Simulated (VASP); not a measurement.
A run of VASP 6.6.1 is set up as follows.

File INCAR:

```
  ALGO = Normal
  DIPOL = 0.5 0.5 0.284
  EDIFF = 1E-6
  ENCUT = 400
  GGA_COMPAT = False
  IDIPOL = 3
  ISIF = 2
  ISMEAR = 0
  LASPH = True
  LCHARG = True
  LDIPOL = True
  LELF = True
  LREAL = False
  LVACPOTAV = True
  LVHAR = True
  LWAVE = False
  NBANDS = 20
  NELM = 120
  NELMDL = -8
  PREC = Accurate
  SIGMA = 0.03
```

KPOINTS

```
k-points
0
Gamma
  12 12 1
```

POSCAR

```
WSe2
1.0
    3.2472422468      0.0000000000      0.0000000000
   -1.6236211234      2.8121942780      0.0000000000
    0.0000000000      0.0000000000     30.5199999966
Se W
2 1
Direct
    0.6666666667      0.3333333333      0.2298528270
    0.6666666667      0.3333333333      0.3389545125
    0.3333333333      0.6666666667      0.2844036698
```

Potentials or basis: VASP PAW LDA potentials, release 64 (Se, W_sv).

Run with:

```console
$ cat potpaw_LDA.64/Se/POTCAR potpaw_LDA.64/W_sv/POTCAR > POTCAR
$ mpirun -np 1 vasp_std > vasp.out
```

**Question.** Predict the largest force.

**Answer.** 0.105 eV/Å.

**Question.** Predict the band gap on the k mesh.

**Answer.** 1.70 eV (least direct gap 1.75 eV).

Forces on the atoms (eV/Å):
```
Se   0.000  0.000 -0.105
Se   0.000  0.000  0.105
W    0.000  0.000  0.000
```

Caveat: spin-orbit coupling is left out, which moves the levels of the heavy elements.

Run time: the LDA single point behind this (3 atoms in its input) took 1.7 min (wall time) on one MPI rank of Intel Xeon 8481C. The host was shared with other jobs.
